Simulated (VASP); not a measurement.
Set up this calculation in VASP 6.6.1, as the native input.

```
Task                   : single point
Functional             : PBEsol
Potentials or basis    : VASP PAW PBE potentials, release 64 (Si, O, Ga_d)
Cutoff                 : 520 eV
k mesh                 : 1 × 1 × 1
Occupations            : fermi-dirac, width 0.05 eV
Spin                   : collinear spin
Starting moments       : [0.0, 0.0, 0.0, 0.0, 0.0, 0.0, 0.0, 0.0, 0.0, 0.0, 0.0, 0.0, 0.0, 0.0, 0.0, 0.0, 0.0, 0.0, 0.0, 0.0, 0.0, 0.0, 0.0, 0.0, 1.0] μB
Dipole correction      : no
Further INCAR settings : ALGO = Normal; EDIFF = 1e-06; NBANDS = 92
```

The structure of GaSi8O16 (a cell with a defect) lies in POSCAR:

```
GaSi8O16
1.0
    6.8758510000      0.0000000000      0.0000000000
    0.0000000000      7.0117040000      0.0000000000
    0.0000000000      0.0000000000      7.0126090000
Si O Ga
8 16 1
Direct
    0.7601822669      0.7309064958      0.7155254200
   -0.0403586407      0.4792843509      0.9818171810
    0.4981492473      0.5396120544      0.4925698838
    0.2425445229      0.7047787528      0.2086242082
    0.7387449204      0.2433217375      0.2680457445
    1.0136781614     -0.0138482743      0.5010260803
    0.2768239161      0.2820569722      0.7447442172
    0.5242987377      0.9914850941     -0.0282205952
    0.1180799293      0.1889697569      0.5532890826
    0.7846592371      0.5225548597      0.8478156988
    0.6538245230      0.8219114783      0.9013906237
    0.6060195313      0.1892835180      0.0698028366
    0.0974424838      0.6514678885      0.0501382581
    0.1116370904      0.3275808562      0.9057684522
    0.1129896503      0.8299551721      0.3634595911
    0.5832441686      0.7389929752      0.5625295806
    0.3693651884      0.8879724529      0.1099875952
    0.8156663081      0.0617396285      0.3824111682
    0.3494694693      0.5275179899      0.3050790369
    0.6449965248      0.3703664616      0.4451838110
    0.3937839840      0.0898782949      0.7991034435
    0.9440722319      0.8984406644      0.6856506615
    0.8818544788      0.4001167191      0.1929381775
    0.3950492819      0.4713404901      0.6880748663
    0.9884012903      0.5135841445      0.5160276297
```

The input as run:

INCAR

```
  PREC = Accurate
  ENCUT = 520
  EDIFF = 1E-6
  ISMEAR = -1
  SIGMA = 0.05
  LREAL = F
  LASPH = T
  NELM = 200
  ALGO = Normal
  ISIF = 2
  LWAVE = F
  LCHARG = F
  ISPIN = 2
  MAGMOM = 0 0 0 0 0 0 0 0 0 0 0 0 0 0 0 0 0 0 0 0 0 0 0 0 1
  LORBIT = 11
  GGA = PS
  NBANDS = 92
  GGA_COMPAT = F
```

KPOINTS

```
Automatic mesh
0
Gamma
  1 1 1
```

Potentials or basis: VASP PAW PBE potentials, release 64 (Si, O, Ga_d).

Run with:

```console
$ cat potpaw_PBE.64/Si/POTCAR potpaw_PBE.64/O/POTCAR potpaw_PBE.64/Ga_d/POTCAR > POTCAR
$ mpirun -np 1 vasp_gam > vasp.out
```

Results of the run:

```
Pressure                                              : 6.5 GPa
Largest force                                         : 5.745 eV/Å
Net moment                                            : 1.00 μB per cell
Site moments                                          : Si +0.10, +0.00, -0.00, +0.01 (each value once); O +0.04, -0.00, +0.00, +0.01, +0.05, +0.02 (each value once); Ga +0.24 μB
Valence electrons inside the program's atomic spheres : Si 1.59, 1.73, 1.70, 1.67, 1.66, 1.72, 1.57 (each value once); O 5.11, 5.19, 5.27, 5.15, 5.29, 5.24, 5.21, 5.22, 5.23, 5.20 (each value once); Ga 11.53
```

Caveat: the k points lie up to 0.91 Å⁻¹ apart, too coarse for converged energies, forces and pressures; the atoms stand as in a frame of molecular dynamics; the PAW data sets were made with another functional, which shifts forces and pressure a little.

It took 2.6 min on 1 thread of Intel Xeon 8481C (shared host), peak memory 0.49 GiB.
